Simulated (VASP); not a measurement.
Set up this calculation in VASP 6.6.1, as the native input.

```
Task                   : single point
Functional             : PBE
Potentials or basis    : VASP PAW PBE potentials, release 64 (Si)
Cutoff                 : 500 eV
k mesh                 : 1 × 1 × 1
Occupations            : fermi-dirac, width 0.01 eV
Spin                   : no spin polarisation
Dipole correction      : no
Further INCAR settings : LREAL = Auto; ALGO = Normal; EDIFF = 1e-06; NBANDS = 86
```

The structure of Si lies in POSCAR:

```
Si
1.0
   -5.4700139500      5.4700139500      5.4700139500
    5.4700139500     -5.4700139500      5.4700139500
    5.4700139500      5.4700139500     -5.4700139500
Si
32
Direct
    0.0000000000      0.0000000000      0.2500000000
    0.0000000000      0.2500000000      0.0000000000
    0.0000000000      0.5000000000      0.7500000000
    0.0000000000      0.7500000000      0.5000000000
    0.2500000000      0.0000000000      0.0000000000
    0.2500000000      0.2500000000      0.7500000000
    0.2500000000      0.5000000000      0.5000000000
    0.2500000000      0.7500000000      0.2500000000
    0.5000000000      0.0000000000      0.7500000000
    0.5000000000      0.2500000000      0.5000000000
    0.5000000000      0.5000000000      0.2500000000
    0.5000000000      0.7500000000      0.0000000000
    0.7500000000      0.0000000000      0.5000000000
    0.7500000000      0.2500000000      0.2500000000
    0.7500000000      0.5000000000      0.0000000000
    0.7500000000      0.7500000000      0.7500000000
    0.0000000000      0.0000000000      0.5000000000
    0.0000000000      0.2500000000      0.2500000000
    0.0000000000      0.5000000000      0.0000000000
    0.0000000000      0.7500000000      0.7500000000
    0.2500000000      0.0000000000      0.2500000000
    0.2500000000      0.2500000000      0.0000000000
    0.2500000000      0.5000000000      0.7500000000
    0.2500000000      0.7500000000      0.5000000000
    0.5000000000      0.0000000000      0.0000000000
    0.5000000000      0.2500000000      0.7500000000
    0.5000000000      0.5000000000      0.5000000000
    0.5000000000      0.7500000000      0.2500000000
    0.7500000000      0.0000000000      0.7500000000
    0.7500000000      0.2500000000      0.5000000000
    0.7500000000      0.5000000000      0.2500000000
    0.7500000000      0.7500000000      0.0000000000
```

One way to write it, as run:

INCAR

```
PREC     = Accurate       # precision mode
ENCUT    = 500            # plane-wave cutoff, eV
EDIFF    = 1E-6           # SCF threshold, eV
ISMEAR   = -1             # smearing method
SIGMA    = 0.01           # smearing width, eV
LREAL    = Auto         
LASPH    = True           # aspherical terms in the spheres
NELM     = 120            # most SCF steps
ALGO     = Normal         # electronic algorithm
ISIF     = 2              # what is computed and relaxed
LWAVE    = False          # write WAVECAR
LCHARG   = False          # write CHGCAR
GGA      = PE             # functional
NBANDS   = 86             # bands
GGA_COMPAT= False
```

KPOINTS

```
Automatic mesh
0
Gamma
  1 1 1
```

Potentials or basis: VASP PAW PBE potentials, release 64 (Si).

Run with:

```console
$ cat potpaw_PBE.64/Si/POTCAR > POTCAR
$ mpirun -np 1 vasp_gam > vasp.out
```

Results of the run:

The pressure is 1.0 GPa. The band gap on the k mesh is 0.72 eV.

Caveat: the k points lie up to 0.81 Å⁻¹ apart, too coarse for converged energies, forces and pressures; an odd mesh through Γ misses points on the zone boundary, where band edges can lie.

It took 2.1 min on 1 thread of Intel(R) Xeon(R) Processor (Emerald Rapids), on a shared host, peak memory 0.65 GiB.
